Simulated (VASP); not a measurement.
# NaTmI4 (P4/mmm) in VASP: a series of runs, part 3 of 3

VASP 6.6.1.

## 6. Single point, PBE

This run uses another cell than the first one, of 38.32 Å³/atom.

INCAR reads:

```
SYSTEM = NaTmI4
PREC     = Accurate       ! precision mode
ENCUT    = 500            ! plane-wave cutoff, eV
EDIFF    = 1E-6           ! SCF threshold, eV
ISMEAR   = 0              ! smearing method
SIGMA    = 0.1            ! smearing width, eV
LREAL    = .FALSE.        ! projectors in reciprocal space
LASPH    = .TRUE.         ! aspherical terms in the spheres
NELM     = 200            ! most SCF steps
ALGO     = Normal         ! electronic algorithm
ISIF     = 2              ! what is computed and relaxed
LWAVE    = .FALSE.        ! write WAVECAR
LCHARG   = .FALSE.        ! write CHGCAR
GGA      = PE             ! functional
NBANDS   = 31             ! bands
GGA_COMPAT= .FALSE.      
LMAXMIX  = 6              ! l up to which the mixer works
```

KPOINTS reads:

```
regular mesh
0
G
  10 10 4
  0 0 0
```

POSCAR reads:

```
NaTmI4
1.0
    3.7489498378      0.0000000000      0.0000000000
    0.0000000000      3.7489498378      0.0000000000
    0.0000000000      0.0000000000     16.3578211715
Na Tm I
1 1 4
Direct
    0.0000000000      0.0000000000      0.5000000000
    0.0000000000      0.0000000000      0.0000000000
    0.5000000000      0.5000000000      0.3737087393
    0.5000000000      0.5000000000      0.8881328122
    0.5000000000      0.5000000000      0.1118671878
    0.5000000000      0.5000000000      0.6262912607
```

Potentials or basis: VASP PAW PBE potentials, release 64 (Na_pv, Tm_3, I), 4f in core.

On the command line:

```console
$ cat potpaw_PBE.64/Na_pv/POTCAR potpaw_PBE.64/Tm_3/POTCAR potpaw_PBE.64/I/POTCAR > POTCAR
$ mpirun -np 1 vasp_std > vasp.out
```

OUTCAR:

```text
SYSTEM = NaTmI4
   PREC = Accurate
   ENCUT = 500
   EDIFF = 1E-6
   ISMEAR = 0
   LREAL = .FALSE.
   LASPH = .TRUE.
   NELM = 200
   ISIF = 2
   GGA = PE

 ion  position               nearest neighbor table
   1  0.000  0.000  0.500-
   2  0.000  0.000  0.000-   4 3.22   5 3.22   4 3.22   5 3.22   4 3.22   5 3.22   4 3.22   5 3.22

   3  0.500  0.500  0.374-
   4  0.500  0.500  0.888-   2 3.22   2 3.22   2 3.22   2 3.22
   5  0.500  0.500  0.112-   2 3.22   2 3.22   2 3.22   2 3.22
   6  0.500  0.500  0.626-

  LATTYP: Found a simple tetragonal cell.
 ALAT       =     3.7489498378
 C/A-ratio  =     4.3633075606

  Lattice vectors:

 A1 = (   3.7489498378,   0.0000000000,   0.0000000000)
 A2 = (   0.0000000000,   3.7489498378,   0.0000000000)
 A3 = (   0.0000000000,   0.0000000000,  16.3578211715)

Analysis of symmetry for initial positions (statically):
=====================================================================
 Subroutine PRICEL returns:
 Original cell was already a primitive cell.

 Routine SETGRP: Setting up the symmetry group for a
 simple tetragonal supercell.

 Subroutine GETGRP returns: Found 16 space group operations
 (whereof 16 operations were pure point group operations)
 out of a pool of 16 trial point group operations.

The static configuration has the point symmetry D_4h.

Analysis of symmetry for dynamics (positions and initial velocities):
=====================================================================
 Subroutine PRICEL returns:
 Original cell was already a primitive cell.

 Routine SETGRP: Setting up the symmetry group for a
 simple tetragonal supercell.

 Subroutine GETGRP returns: Found 16 space group operations
 (whereof 16 operations were pure point group operations)
 out of a pool of 16 trial point group operations.

The dynamic configuration has the point symmetry D_4h.

 Subroutine INISYM returns: Found 16 space group operations
 (whereof 16 operations are pure point group operations),
 and found     1 'primitive' translations

----------------------------------------------------------------------------------------

                                     Primitive cell

  volume of cell :     229.9030

  direct lattice vectors                    reciprocal lattice vectors
     3.748949838  0.000000000  0.000000000     0.266741366  0.000000000  0.000000000
     0.000000000  3.748949838  0.000000000     0.000000000  0.266741366  0.000000000
     0.000000000  0.000000000 16.357821171     0.000000000  0.000000000  0.061132836

  length of vectors
     3.748949838  3.748949838 16.357821171     0.266741366  0.266741366  0.061132836

  position of ions in fractional coordinates (direct lattice)
     0.000000000  0.000000000  0.500000000
     0.000000000  0.000000000  0.000000000
     0.500000000  0.500000000  0.373708739
     0.500000000  0.500000000  0.888132812
     0.500000000  0.500000000  0.111867188
     0.500000000  0.500000000  0.626291261

  ion indices of the primitive-cell ions
   primitive index   ion index
                 1           1
                 2           2
                 3           3
                 4           4
                 5           5
                 6           6

----------------------------------------------------------------------------------------

 KPOINTS: regular mesh

Automatic generation of k-mesh.
 Grid dimensions read from file:
 generate k-points for:   10   10    4

 Generating k-lattice:

  Cartesian coordinates                     Fractional coordinates (reciprocal lattice)
     0.026674137  0.000000000  0.000000000     0.100000000  0.000000000  0.000000000
     0.000000000  0.026674137  0.000000000     0.000000000  0.100000000  0.000000000
     0.000000000  0.000000000  0.015283209     0.000000000  0.000000000  0.250000000

  Length of vectors
     0.026674137  0.026674137  0.015283209

  Shift w.r.t. Gamma in fractional coordinates (k-lattice)
     0.000000000  0.000000000  0.000000000

 Subroutine IBZKPT returns following result:
 ===========================================

 Found     63 irreducible k-points:

 Following reciprocal coordinates:
            Coordinates               Weight
  0.000000  0.000000  0.000000      1.000000
  0.100000  0.000000  0.000000      4.000000
  0.200000  0.000000  0.000000      4.000000
  0.300000  0.000000  0.000000      4.000000
  0.400000  0.000000  0.000000      4.000000
  0.500000  0.000000  0.000000      2.000000
[... 16 lines left out ...]
  0.100000  0.000000  0.250000      8.000000
  0.200000  0.000000  0.250000      8.000000
 [... further k-points ...]
   k-points           NKPTS =     63   k-points in BZ     NKDIM =     63   number of bands    NBANDS=     31
   number of dos      NEDOS =    301   number of ions     NIONS =      6
   total plane-waves  NPLWV =  94080
   dimension x,y,z NGX =    28 NGY =   28 NGZ =  120
   dimension x,y,z NGXF=    56 NGYF=   56 NGZF=  240
   ions per type =               1   1   4
   NGX,Y,Z   is equivalent  to a cutoff of  12.42, 12.42, 12.20 a.u.
   NGXF,Y,Z  is equivalent  to a cutoff of  24.83, 24.83, 24.39 a.u.
 SYSTEM =  NaTmI4
   PREC   = accura    normal or accurate (medium, high low for compatibility)
   ISTART =      0    job   : 0-new  1-cont  2-samecut
   ICHARG =      2    charge: 1-file 2-atom 10-const
   ISPIN  =      1    spin polarized calculation?
   LNONCOLLINEAR =      F non collinear calculations
   LSORBIT =      F    spin-orbit coupling
   LASPH  =      T    aspherical Exc in radial PAW
   ENCUT  =  500.0 eV  36.75 Ry    6.06 a.u.   6.84  6.84 29.82*2*pi/ulx,y,z
   NELM   =    200;   NELMIN=  2; NELMDL= -5     # of ELM steps
   EDIFF  = 0.1E-05   stopping-criterion for ELM
   LREAL  =      F    real-space projection
   EDIFFG = 0.1E-04   stopping-criterion for IOM
   NSW    =      0    number of steps for IOM
   IBRION =     -1    ionic relax: 0-MD 1-quasi-New 2-CG
   NFREE  =      0    steps in history (QN), initial steepest desc. (CG)
   ISIF   =      2    stress and relaxation
   ISYM   =      2    0-nonsym 1-usesym 2-fastsym
   POTIM  = 0.5000    time-step for ionic-motion
   TEBEG  =    0.0;   TEEND  =   0.0 temperature during run
   PSTRESS=    0.0 pullay stress
   NELECT =      44.0000    total number of electrons
   NUPDOWN=      -1.0000    fix difference up-down
   EMIN   =  10.00;   EMAX   =-10.00  energy-range for DOS
   EFERMI =   0.00;   METHOD = LEGACY
   ISMEAR =     0;   SIGMA  =   0.10  broadening in eV -4-tet -1-fermi 0-gaus
   EFERMI_NEDOS =   21; number of points for ismear=-14 and -15
   IALGO  =     38    algorithm
   IMIX   =      4    mixing-type and parameters
     AMIX     =   0.40;   BMIX     =  1.00
     AMIX_MAG =   1.60;   BMIX_MAG =  1.00
  volume/ion in A,a.u.               =      38.32       258.58
  Fermi-wavevector in a.u.,A,eV,Ry     =   0.943432  1.782829 12.110067  0.890065
  Thomas-Fermi vector in A             =   2.071139
   LORBIT       =      0    0 simple, 1 ext, 2 COOP (PROOUT), +10 PAW based schemes
   GGA     = PE    functional components
   LHFCALC =     F    Hartree Fock is set to
   AEXX    =    0.0000 exact exchange contribution
   IVDW    =     0    specifies the selected vdW correction
   LEPSILON=     F    determine dielectric tensor
   LRPA    =     F    only Hartree local field effects (RPA)
 non-spin polarized calculation
 Gauss-broadening in eV      SIGMA  =   0.10
  energy-cutoff  :      500.00
  volume of cell :      229.90
 maximum number of plane-waves:      5888
 NGX is ok and might be reduce to    28
   NGX = 13   NGY = 13   NGZ = 59

 number of electron      43.9999990 magnetization

 Free energy of the ion-electron system (eV)
  ---------------------------------------------------
  ext. energy  EPLUGINS =         0.00000000
  ---------------------------------------------------
  free energy    TOTEN  =       -17.02620115 eV

  energy without entropy =      -17.00219432  energy(sigma->0) =      -17.01419774

 E-fermi :   2.9558     XC(G=0):  -7.9277

 val. band max:        2.8744770801   @ k =   0.1000   0.0000   0.0000
 cond. band min:       2.9713600956   @ k =   0.0000   0.0000   0.0000
 fundamental gap:      0.0968830156
 Fermi energy:         2.9558473088

 k-point     1 :       0.0000    0.0000    0.0000
  band No.  band energies     occupation
      1     -23.9139      2.00000
      2     -23.6475      2.00000
      3     -23.6475      2.00000
      4     -20.4817      2.00000
      5     -20.4817      2.00000
      6     -20.4735      2.00000
[... 805 lines left out ...]
     30       8.0863      0.00000
     31       8.3243      0.00000

 [... further k-points ...]
[... 5 lines left out ...]
  --------------------------------------------------------------------------------------
  -------------------------------------------------------------------------------------
  Total        0.1714533      0.1714533      0.1834640      0.0000000      0.0000000      0.0000000
  in kB        1.1948456      1.1948456      1.2785471      0.0000000      0.0000000      0.0000000
  external PRESSURE =       1.2227461 kB  Pullay stress =       0.0000000 kB

 VOLUME and BASIS-vectors are now :
 -----------------------------------------------------------------------------
  energy-cutoff  :      500.00
  volume of cell :      229.90
      direct lattice vectors                 reciprocal lattice vectors
     3.748949838  0.000000000  0.000000000     0.266741366  0.000000000  0.000000000
     0.000000000  3.748949838  0.000000000     0.000000000  0.266741366  0.000000000
     0.000000000  0.000000000 16.357821171     0.000000000  0.000000000  0.061132836

 POSITION                                       TOTAL-FORCE (eV/Angst)
 -----------------------------------------------------------------------------------
      0.00000      0.00000      8.17891        -0.000000     -0.000000      0.000000
      0.00000      0.00000      0.00000        -0.000000     -0.000000      0.000000
      1.87447      1.87447      6.11306        -0.000000      0.000000      0.000286
      1.87447      1.87447     14.52792        -0.000000      0.000000     -0.035073
      1.87447      1.87447      1.82990         0.000000     -0.000000      0.035073
      1.87447      1.87447     10.24476         0.000000      0.000000     -0.000286
 -----------------------------------------------------------------------------------
    total drift:                               -0.000000      0.000000     -0.000000

  FREE ENERGIE OF THE ION-ELECTRON SYSTEM (eV)
  ---------------------------------------------------
  free  energy   TOTEN  =       -17.0262011465 eV

  energy  without entropy=      -17.0021943240  energy(sigma->0) =      -17.01419774
```

It took 3.5 min on 1 thread of Intel Xeon 6975P-C (Granite Rapids), shared host; peak memory 0.55 GiB.

Results:

```
Free energy            : -17.0262 eV
Pressure               : 0.1 GPa
Largest force          : 0.035 eV/Å
Band gap on the k mesh : zero (bands 22 and 23 overlap by 0.65 eV)
```

Forces in eV/Å, atoms in the order of the input:
```
Na   0.000  0.000  0.000
Tm   0.000  0.000  0.000
I    0.000  0.000  0.000
I    0.000  0.000 -0.035
I    0.000  0.000  0.035
I    0.000  0.000  0.000
```

Caveat: spin-orbit coupling is left out, which moves the levels of the heavy elements; the 4f electrons are frozen in the core, so they carry no moment and show no levels; the run has no spin polarisation. Spin polarisation is off, so any magnetic state and its effect on volume and gap are missing.

## 7. Overview

```tsv
task	cell	k mesh	gap on the mesh (eV)	pressure (GPa)	largest force (eV/Å)
single point	a = 3.782, b = 3.782, c = 14.254 Å, 6 atoms, atomic positions A	4 × 4 × 2	none	1.8	1.41
single point	a = 3.749, b = 3.749, c = 16.287 Å, 6 atoms, atomic positions B	4 × 4 × 2	none	0.2	0.04
relaxation of cell and atoms	relaxed from a = 3.782, b = 3.782, c = 14.254 Å, 6 atoms, atomic positions A	4 × 4 × 2	none	0.1	0.03
single point	a = 3.749, b = 3.749, c = 16.358 Å, 6 atoms, atomic positions B	10 × 10 × 4	none	0.1	0.04
```

Alike in all rows: level PBE; potentials or basis VASP PAW PBE potentials, release 64 (Na_pv, Tm_3, I), 4f in core; no spin polarisation; cutoff (eV) 500; smearing gaussian 0.1 eV.

Caveats: some runs use coarse meshes; spin-orbit coupling is left out, which moves the levels of the heavy elements; the 4f electrons are frozen in the core, so they carry no moment and show no levels; the run has no spin polarisation; forces of over 1 eV/Å act on the atoms, so gaps and moduli don't describe the material at rest (at least some runs).

Total energies depend on the potentials used, so only differences within one code and one set of settings carry meaning.
